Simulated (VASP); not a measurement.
# MgZn3O4 (Cmmm) in VASP: a series of runs

The runs below take MgZn3O4 through single point, with PBE.

Everything below comes from runs of VASP 6.6.1. Logs are shortened: lines on timing, memory, paths and dates and some standing lists are left out, and cuts for length are marked.

## 1. The cell of the first run

It takes space group Cmmm (No. 65, orthorhombic). Conventional cell: a = 6.092 Å, b = 8.620 Å, c = 3.054 Å, α = 90.00°, β = 90.00°, γ = 90.00°. Mg (site symmetry mmm) has 6 O at 2.14 Å within 2.8 Å. Zn (site symmetry 2/m) has 6 O at 2.16 Å within 2.9 Å. Within 2.9 Å of Zn (site symmetry mmm) lie 6 O at 2.17 to 2.18 Å. O (site symmetry 2mm) has 2 Mg at 2.14 Å and 4 Zn at 2.16 to 2.18 Å within 2.8 Å. Within 2.8 Å of O (site symmetry m2m) lie 1 Mg at 2.14 Å and 5 Zn at 2.16 to 2.17 Å.

## 2. Single point, PBE

INCAR

```
SYSTEM = MgZn3O4
ALGO = Normal ; EDIFF = 1E-7
ENCUT = 520 ; GGA = PE
ISIF = 2 ; ISMEAR = 0
LASPH = .TRUE. ; LCHARG = .FALSE.
LREAL = .FALSE. ; LWAVE = .FALSE.
NBANDS = 41 ; NELM = 60
PREC = Accurate ; SIGMA = 0.1
```

KPOINTS

```
k-points
0
G
  4 4 6
  0 0 0
```

POSCAR

```
MgZn3O4
1.0
    3.0460878601     -4.3099421097      0.0000000000
    3.0460878601      4.3099421097      0.0000000000
    0.0000000000      0.0000000000      3.0540273241
Mg Zn O
1 3 4
Direct
    0.0000000000      0.0000000000      0.5000000000
    0.0000000000      0.5000000000      0.0000000000
    0.5000000000      0.0000000000      0.0000000000
    0.5000000000      0.5000000000      0.5000000000
    0.7549716153      0.7549716153      0.0000000000
    0.7520046312      0.2479953688      0.5000000000
    0.2450283847      0.2450283847      0.0000000000
    0.2479953688      0.7520046312      0.5000000000
```

Potentials or basis: VASP PAW PBE potentials, release 64 (Mg, Zn, O).

Run with:

```
> cat potpaw_PBE.64/Mg/POTCAR potpaw_PBE.64/Zn/POTCAR potpaw_PBE.64/O/POTCAR > POTCAR
> mpirun -np 1 vasp_std > vasp.out
```

OUTCAR:

```text
SYSTEM = MgZn3O4
   EDIFF = 1E-7
   ENCUT = 520
   GGA = PE
   ISIF = 2
   ISMEAR = 0
   LASPH = .TRUE.
   LREAL = .FALSE.
   NELM = 60
   PREC = Accurate

 ion  position               nearest neighbor table
   1  0.000  0.000  0.500-   5 2.14   7 2.14   5 2.14   7 2.14   6 2.14   8 2.14   4 3.05   4 3.05
                             3 3.05   3 3.05   2 3.05   2 3.05   2 3.05   3 3.05   3 3.05   2 3.05
   2  0.000  0.500  0.000-   5 2.16   7 2.16   6 2.16   8 2.16   6 2.16   8 2.16   3 3.05   3 3.05
                             1 3.05   1 3.05   1 3.05   1 3.05
   3  0.500  0.000  0.000-   5 2.16   7 2.16   6 2.16   8 2.16   6 2.16   8 2.16   2 3.05   2 3.05
                             1 3.05   1 3.05   1 3.05   1 3.05
   4  0.500  0.500  0.500-   6 2.17   8 2.17   7 2.18   5 2.18   5 2.18   7 2.18   1 3.05   1 3.05

   5  0.755  0.755  0.000-   1 2.14   1 2.14   3 2.16   2 2.16   4 2.18   4 2.18
   6  0.752  0.248  0.500-   1 2.14   2 2.16   3 2.16   2 2.16   3 2.16   4 2.17
   7  0.245  0.245  0.000-   1 2.14   1 2.14   3 2.16   2 2.16   4 2.18   4 2.18
   8  0.248  0.752  0.500-   1 2.14   2 2.16   3 2.16   2 2.16   3 2.16   4 2.17

  LATTYP: Found a base centered orthorhombic cell.
 ALAT       =     6.0921757202
 B/A-ratio  =     1.4149106354
 C/A-ratio  =     0.5013032231

  Lattice vectors:

 A1 = (   3.0460878601,  -4.3099421097,   0.0000000000)
 A2 = (   3.0460878601,   4.3099421097,   0.0000000000)
 A3 = (   0.0000000000,   0.0000000000,   3.0540273241)

Analysis of symmetry for initial positions (statically):
=====================================================================
 Subroutine PRICEL returns:
 Original cell was already a primitive cell.

 Routine SETGRP: Setting up the symmetry group for a
 base centered orthorhombic supercell.

 Subroutine GETGRP returns: Found  8 space group operations
 (whereof  8 operations were pure point group operations)
 out of a pool of  8 trial point group operations.

The static configuration has the point symmetry D_2h.

Analysis of symmetry for dynamics (positions and initial velocities):
=====================================================================
 Subroutine PRICEL returns:
 Original cell was already a primitive cell.

 Routine SETGRP: Setting up the symmetry group for a
 base centered orthorhombic supercell.

 Subroutine GETGRP returns: Found  8 space group operations
 (whereof  8 operations were pure point group operations)
 out of a pool of  8 trial point group operations.

The dynamic configuration has the point symmetry D_2h.

 Subroutine INISYM returns: Found  8 space group operations
 (whereof  8 operations are pure point group operations),
 and found     1 'primitive' translations

----------------------------------------------------------------------------------------

                                     Primitive cell

  volume of cell :      80.1894

  direct lattice vectors                    reciprocal lattice vectors
     3.046087860 -4.309942110  0.000000000     0.164144970 -0.116010839  0.000000000
     3.046087860  4.309942110  0.000000000     0.164144970  0.116010839  0.000000000
     0.000000000  0.000000000  3.054027324     0.000000000  0.000000000  0.327436494

  length of vectors
     5.277712785  5.277712785  3.054027324     0.201002701  0.201002701  0.327436494

  position of ions in fractional coordinates (direct lattice)
     0.000000000  0.000000000  0.500000000
     0.000000000  0.500000000  0.000000000
     0.500000000  0.000000000  0.000000000
     0.500000000  0.500000000  0.500000000
     0.754971615  0.754971615  0.000000000
     0.752004631  0.247995369  0.500000000
     0.245028385  0.245028385  0.000000000
     0.247995369  0.752004631  0.500000000

  ion indices of the primitive-cell ions
   primitive index   ion index
                 1           1
                 2           2
                 3           3
                 4           4
                 5           5
                 6           6
                 7           7
                 8           8

----------------------------------------------------------------------------------------

 KPOINTS: k-points

Automatic generation of k-mesh.
 Grid dimensions read from file:
 generate k-points for:    4    4    6

 Generating k-lattice:

  Cartesian coordinates                     Fractional coordinates (reciprocal lattice)
     0.041036242 -0.029002710  0.000000000     0.250000000  0.000000000  0.000000000
     0.041036242  0.029002710  0.000000000     0.000000000  0.250000000  0.000000000
     0.000000000  0.000000000  0.054572749     0.000000000  0.000000000  0.166666667

  Length of vectors
     0.050250675  0.050250675  0.054572749

  Shift w.r.t. Gamma in fractional coordinates (k-lattice)
     0.000000000  0.000000000  0.000000000

 Subroutine IBZKPT returns following result:
 ===========================================

 Found     28 irreducible k-points:

 Following reciprocal coordinates:
            Coordinates               Weight
  0.000000  0.000000  0.000000      1.000000
  0.250000  0.000000  0.000000      4.000000
  0.500000  0.000000  0.000000      2.000000
  0.250000  0.250000  0.000000      2.000000
  0.500000  0.250000  0.000000      4.000000
 -0.250000  0.250000  0.000000      2.000000
[... 16 lines left out ...]
  0.250000  0.000000  0.500000      4.000000
  0.500000  0.000000  0.500000      2.000000
 [... further k-points ...]
   k-points           NKPTS =     28   k-points in BZ     NKDIM =     28   number of bands    NBANDS=     41
   number of dos      NEDOS =    301   number of ions     NIONS =      8
   total plane-waves  NPLWV =  38400
   dimension x,y,z NGX =    40 NGY =   40 NGZ =   24
   dimension x,y,z NGXF=    80 NGYF=   80 NGZF=   48
   ions per type =               1   3   4
   NGX,Y,Z   is equivalent  to a cutoff of  12.60, 12.60, 13.06 a.u.
   NGXF,Y,Z  is equivalent  to a cutoff of  25.20, 25.20, 26.13 a.u.
 SYSTEM =  MgZn3O4
   PREC   = accura    normal or accurate (medium, high low for compatibility)
   ISTART =      0    job   : 0-new  1-cont  2-samecut
   ICHARG =      2    charge: 1-file 2-atom 10-const
   ISPIN  =      1    spin polarized calculation?
   LNONCOLLINEAR =      F non collinear calculations
   LSORBIT =      F    spin-orbit coupling
   LASPH  =      T    aspherical Exc in radial PAW
   ENCUT  =  520.0 eV  38.22 Ry    6.18 a.u.   9.81  9.81  5.68*2*pi/ulx,y,z
   NELM   =     60;   NELMIN=  2; NELMDL= -5     # of ELM steps
   EDIFF  = 0.1E-06   stopping-criterion for ELM
   LREAL  =      F    real-space projection
   EDIFFG = 0.1E-05   stopping-criterion for IOM
   NSW    =      0    number of steps for IOM
   IBRION =     -1    ionic relax: 0-MD 1-quasi-New 2-CG
   NFREE  =      0    steps in history (QN), initial steepest desc. (CG)
   ISIF   =      2    stress and relaxation
   ISYM   =      2    0-nonsym 1-usesym 2-fastsym
   POTIM  = 0.5000    time-step for ionic-motion
   TEBEG  =    0.0;   TEEND  =   0.0 temperature during run
   PSTRESS=    0.0 pullay stress
   NELECT =      62.0000    total number of electrons
   NUPDOWN=      -1.0000    fix difference up-down
   EMIN   =  10.00;   EMAX   =-10.00  energy-range for DOS
   EFERMI =   0.00;   METHOD = LEGACY
   ISMEAR =     0;   SIGMA  =   0.10  broadening in eV -4-tet -1-fermi 0-gaus
   EFERMI_NEDOS =   21; number of points for ismear=-14 and -15
   IALGO  =     38    algorithm
   IMIX   =      4    mixing-type and parameters
     AMIX     =   0.40;   BMIX     =  1.00
     AMIX_MAG =   1.60;   BMIX_MAG =  1.00
  volume/ion in A,a.u.               =      10.02        67.64
  Fermi-wavevector in a.u.,A,eV,Ry     =   1.502565  2.839435 30.717876  2.257700
  Thomas-Fermi vector in A             =   2.613789
   LORBIT       =      0    0 simple, 1 ext, 2 COOP (PROOUT), +10 PAW based schemes
   GGA     = PE    functional components
   LHFCALC =     F    Hartree Fock is set to
   AEXX    =    0.0000 exact exchange contribution
   IVDW    =     0    specifies the selected vdW correction
   LEPSILON=     F    determine dielectric tensor
   LRPA    =     F    only Hartree local field effects (RPA)
 non-spin polarized calculation
 Gauss-broadening in eV      SIGMA  =   0.10
  energy-cutoff  :      520.00
  volume of cell :       80.19
 maximum number of plane-waves:      2185
   NGX = 19   NGY = 19   NGZ = 11

 number of electron      62.0000053 magnetization

 Free energy of the ion-electron system (eV)
  ---------------------------------------------------
  ext. energy  EPLUGINS =         0.00000000
  ---------------------------------------------------
  free energy    TOTEN  =       -37.82589381 eV

  energy without entropy =      -37.82589381  energy(sigma->0) =      -37.82589381

 E-fermi :   3.2942     XC(G=0): -11.8116

 val. band max:        2.7990105214   @ k =   0.0000   0.0000   0.0000
 cond. band min:       3.9614553217   @ k =   0.0000   0.0000   0.0000
 fundamental gap:      1.1624448003
 Fermi energy:         3.2942304137

 k-point     1 :       0.0000    0.0000    0.0000
  band No.  band energies     occupation
      1     -15.4756      2.00000
      2     -14.2547      2.00000
      3     -14.1748      2.00000
      4     -14.0707      2.00000
      5      -4.1975      2.00000
      6      -3.9606      2.00000
[... 33 lines left out ...]
     40      15.3959      0.00000
     41      15.7256      0.00000

 k-point     2 :       0.2500    0.0000    0.0000
  band No.  band energies     occupation
      1     -15.3165      2.00000
      2     -14.4382      2.00000
      3     -14.1915      2.00000
      4     -14.0931      2.00000
      5      -3.8537      2.00000
      6      -3.5969      2.00000
[... 33 lines left out ...]
     40      14.9233      0.00000
     41      15.8537      0.00000

 k-point     3 :       0.5000    0.0000    0.0000
  band No.  band energies     occupation
      1     -14.9032      2.00000
      2     -14.9026      2.00000
      3     -14.1666      2.00000
      4     -14.1289      2.00000
      5      -3.3475      2.00000
      6      -2.9668      2.00000
[... 33 lines left out ...]
     40      14.3329      0.00000
     41      14.6740      0.00000

 k-point     4 :       0.2500    0.2500    0.0000
  band No.  band energies     occupation
      1     -15.0747      2.00000
      2     -14.5596      2.00000
      3     -14.4432      2.00000
      4     -14.0248      2.00000
      5      -3.3714      2.00000
      6      -3.1916      2.00000
[... 825 lines left out ...]
     40      13.3377      0.00000
     41      13.5852      0.00000

 k-point    23 :       0.2500    0.0000    0.5000
  band No.  band energies     occupation
      1     -14.2988      2.00000
      2     -14.2433      2.00000
      3     -14.0957      2.00000
      4     -13.9877      2.00000
      5      -3.5447      2.00000
      6      -3.1535      2.00000
[... 33 lines left out ...]
     40      13.4047      0.00000
     41      13.7469      0.00000

 k-point    24 :       0.5000    0.0000    0.5000
  band No.  band energies     occupation
      1     -14.2064      2.00000
      2     -14.1861      2.00000
      3     -14.1478      2.00000
      4     -14.0823      2.00000
      5      -3.3902      2.00000
      6      -3.3033      2.00000
[... 33 lines left out ...]
     40      13.3765      0.00000
     41      13.5877      0.00000

 [... further k-points ...]
[... 5 lines left out ...]
  --------------------------------------------------------------------------------------
  -------------------------------------------------------------------------------------
  Total        0.2775408      0.2451159      0.2582817     -0.0000000      0.0000000      0.0000000
  in kB        5.5452443      4.8973968      5.1604481     -0.0000000      0.0000000      0.0000000
  external PRESSURE =       5.2010297 kB  Pullay stress =       0.0000000 kB

 VOLUME and BASIS-vectors are now :
 -----------------------------------------------------------------------------
  energy-cutoff  :      520.00
  volume of cell :       80.19
      direct lattice vectors                 reciprocal lattice vectors
     3.046087860 -4.309942110  0.000000000     0.164144970 -0.116010839  0.000000000
     3.046087860  4.309942110  0.000000000     0.164144970  0.116010839  0.000000000
     0.000000000  0.000000000  3.054027324     0.000000000  0.000000000  0.327436494

 POSITION                                       TOTAL-FORCE (eV/Angst)
 -----------------------------------------------------------------------------------
      0.00000      0.00000      1.52701        -0.000000     -0.000000      0.000000
      1.52304      2.15497      0.00000        -0.000000     -0.000000      0.000000
      1.52304     -2.15497      0.00000         0.000000      0.000000      0.000000
      3.04609      0.00000      1.52701         0.000000     -0.000000      0.000000
      4.59942      0.00000      0.00000         0.058290     -0.000000      0.000000
      3.04609     -2.17225      1.52701        -0.000000     -0.036881      0.000000
      1.49276      0.00000      0.00000        -0.058290     -0.000000      0.000000
      3.04609      2.17225      1.52701        -0.000000      0.036881     -0.000000
 -----------------------------------------------------------------------------------
    total drift:                                0.000000      0.000000     -0.000000

  FREE ENERGIE OF THE ION-ELECTRON SYSTEM (eV)
  ---------------------------------------------------
  free  energy   TOTEN  =       -37.8258938118 eV

  energy  without entropy=      -37.8258938118  energy(sigma->0) =      -37.82589381
```

Wall time 1.8 min (1 thread of Intel Xeon Platinum 8259CL at 2.50GHz (Skylake/Cascade Lake), shared host); peak memory 0.22 GiB.

What came out:

```yaml
Free_energy: -37.8259 eV
Pressure: 0.5 GPa
Largest_force: 0.058 eV/Å
Band_gap_on_the_k_mesh: 1.16 eV, direct
```

Forces on the atoms (eV/Å):
```
Mg   0.000  0.000  0.000
Zn   0.000  0.000  0.000
Zn   0.000  0.000  0.000
Zn   0.000  0.000  0.000
O    0.058  0.000  0.000
O    0.000 -0.037  0.000
O   -0.058  0.000  0.000
O    0.000  0.037  0.000
```

Levels at points of the mesh, in eV from the valence-band top:
```tsv
k point	band 27	band 28	band 29	band 30	band 31	band 32	band 33	band 34	band 35	band 36
(0.00, 0.00, 0.00)	-1.20	-0.74	-0.72	-0.07	0.00	1.16	4.91	5.50	5.72	8.87
(0.50, 0.00, 0.00)	-1.19	-0.86	-0.84	-0.56	-0.55	3.98	4.17	6.27	7.33	9.34
(0.50, 0.50, 0.00)	-1.82	-1.60	-1.58	-0.88	-0.13	4.75	4.93	6.75	7.15	9.64
(0.00, 0.00, 0.50)	-2.25	-2.10	-2.06	-0.77	-0.12	6.28	6.68	6.71	8.00	9.40
(0.50, 0.00, 0.50)	-1.77	-1.66	-1.28	-1.20	-1.13	6.09	6.22	6.32	7.83	8.64
(0.50, 0.50, 0.50)	-2.50	-0.73	-0.61	-0.07	0.00	4.05	5.51	5.53	5.69	8.85
```

## 3. Single point, PBE

This run uses another cell than the first one, of 12.15 Å³/atom, 1.212 times its volume.

Edit INCAR of step 2 so:

```diff
@@ -1,3 +1,3 @@
 SYSTEM = MgZn3O4
-ALGO = Normal ; EDIFF = 1E-7
+ALGO = Normal ; EDIFF = 1E-6
 ENCUT = 520 ; GGA = PE
```

KPOINTS is that of step 2.

POSCAR

```
MgZn3O4
1.0
    3.2514586400     -4.5982569100      0.0000000000
    3.2514586400      4.5982569100      0.0000000000
    0.0000000000      0.0000000000      3.2514586400
Mg Zn O
1 3 4
Direct
    0.0000000000      0.0000000000      0.5000000000
    0.0000000000      0.5000000000      0.0000000000
    0.5000000000      0.0000000000      0.0000000000
    0.5000000000      0.5000000000      0.5000000000
    0.7500000000      0.7500000000      0.0000000000
    0.7500000000      0.2500000000      0.5000000000
    0.2500000000      0.2500000000      0.0000000000
    0.2500000000      0.7500000000      0.5000000000
```

Potentials or basis: VASP PAW PBE potentials, release 64 (Mg, Zn, O).

Run with:

```
> cat potpaw_PBE.64/Mg/POTCAR potpaw_PBE.64/Zn/POTCAR potpaw_PBE.64/O/POTCAR > POTCAR
> mpirun -np 1 vasp_std > vasp.out
```

Wall time 2.1 min (1 thread of Intel Xeon Platinum 8259CL at 2.50GHz (Skylake/Cascade Lake), shared host); peak memory 0.24 GiB.

Results (log left out):

* Free energy: -36.5777 eV
* Pressure: -20.2 GPa
* Largest force: 0.249 eV/Å
* Band gap on the k mesh: 0.37 eV, direct

Forces on the atoms (eV/Å):
```
Mg   0.000  0.000  0.000
Zn   0.000  0.000  0.000
Zn   0.000  0.000  0.000
Zn   0.000  0.000  0.000
O    0.249  0.000  0.000
O    0.000 -0.154  0.000
O   -0.249  0.000  0.000
O    0.000  0.154  0.000
```

Stress tensor (GPa, compression positive):
```
-20.37   0.00   0.00
  0.00 -20.19   0.00
  0.00   0.00 -19.90
```

Levels at points of the mesh, in eV from the valence-band top:
```tsv
k point	band 29	band 30	band 31	band 32	band 33	band 34
(0.00, 0.00, 0.00)	-0.39	-0.05	0.00	0.37	4.04	5.15
(0.50, 0.00, 0.00)	-0.53	-0.30	-0.30	3.19	3.36	5.25
(0.50, 0.50, 0.00)	-1.05	-0.49	-0.09	3.75	4.11	5.58
(0.00, 0.00, 0.50)	-1.61	-0.47	-0.09	5.42	5.43	5.58
(0.50, 0.00, 0.50)	-0.96	-0.83	-0.77	5.10	5.15	5.34
(0.50, 0.50, 0.50)	-0.37	-0.05	0.00	3.18	4.64	5.15
```
